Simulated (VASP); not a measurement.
Input of a VASP 6.6.1 run:

Contents of INCAR:

```
PREC     = Accurate       # precision mode
ENCUT    = 520            # plane-wave cutoff, eV
EDIFF    = 1E-7           # SCF threshold, eV
ISMEAR   = 0              # smearing method
SIGMA    = 0.05           # smearing width, eV
LREAL    = Auto         
LASPH    = True           # aspherical terms in the spheres
NELM     = 60             # most SCF steps
ALGO     = Normal         # electronic algorithm
ISIF     = 2              # what is computed and relaxed
LWAVE    = False          # write WAVECAR
LCHARG   = True           # write CHGCAR
LELF     = True           # ELF
LVHAR    = True         
NELECT   = 88.0         
NBANDS   = 59             # bands
```

Contents of KPOINTS:

```
Automatic mesh
0
Gamma
  4 4 2
```

File POSCAR:

```
Si6O11
1.0
   -2.4333868794      4.2147497096      0.0000000000
    0.0000000000      0.0000000000      5.3651521237
    7.3001606382      4.2147497096      0.0000000000
Si O
6 11
Direct
    0.7676536602      0.3333333333      0.2323463398
    0.2676536602      0.3333333333      0.7323463398
    0.4646926795      0.6666666667      0.0000000000
    0.9646926795      0.6666666667      0.5000000000
    0.2676536602      0.0000000000      0.2676536602
    0.7676536602      0.0000000000      0.7676536602
    0.0706884960      0.2213245393      0.2055640003
    0.5706884960      0.2213245393      0.7055640003
    0.7730017524      0.5546578727      0.3618737519
    0.2730017524      0.5546578727      0.8618737519
    0.6563097516      0.8879912060      0.9325622479
    0.1540313884      0.8161750231      0.2391292750
    0.7730017524      0.7786754607      0.6381262481
    0.6563097516      0.4453421273      0.0674377521
    0.1563097516      0.4453421273      0.5674377521
    0.5706884960      0.1120087940      0.2944359997
    0.0706884960      0.1120087940      0.7944359997
```

Potentials or basis: VASP PAW LDA potentials, release 64 (Si, O).

The run is started by

```sh
$ cat potpaw_LDA.64/Si/POTCAR potpaw_LDA.64/O/POTCAR > POTCAR
$ mpirun -np 1 vasp_std > vasp.out
```

Q: Predict the largest force.

A: 56.157 eV/Å.

Forces on the atoms (eV/Å):
```
Si   -0.352   0.852   0.165
Si    0.576   0.983  -0.891
Si   -3.132  -0.058  -1.831
Si    1.503  -1.945  -3.789
Si   -4.683  26.481  49.299
Si    0.213   0.190   1.915
O     0.310   0.444   1.415
O    -0.095  -0.155  -0.014
O     0.835   0.462   0.827
O     1.327   0.685   1.346
O     2.220  -0.196  -0.692
O     2.930 -25.293 -48.703
O    -1.850   0.107   0.022
O     0.706  -0.928   1.095
O    -1.186  -0.756   1.449
O     0.870  -0.733  -1.412
O    -0.194  -0.137  -0.200
```

Caveat: the cell carries a net charge on a neutralising background, which shifts energy and pressure; the cell differs from its parent crystal (atoms taken out, atom 12 moved 0.375 of the way to it and -0.375 Å across, host rigid); atoms lie so close that the PAW spheres overlap strongly, which falsifies energies and pressures.

Cost: the LDA single point behind this (17 atoms in its input) took 6.9 min on one MPI rank of Intel Xeon Platinum 8375C (Ice Lake). The machine was shared, so the time is rough.
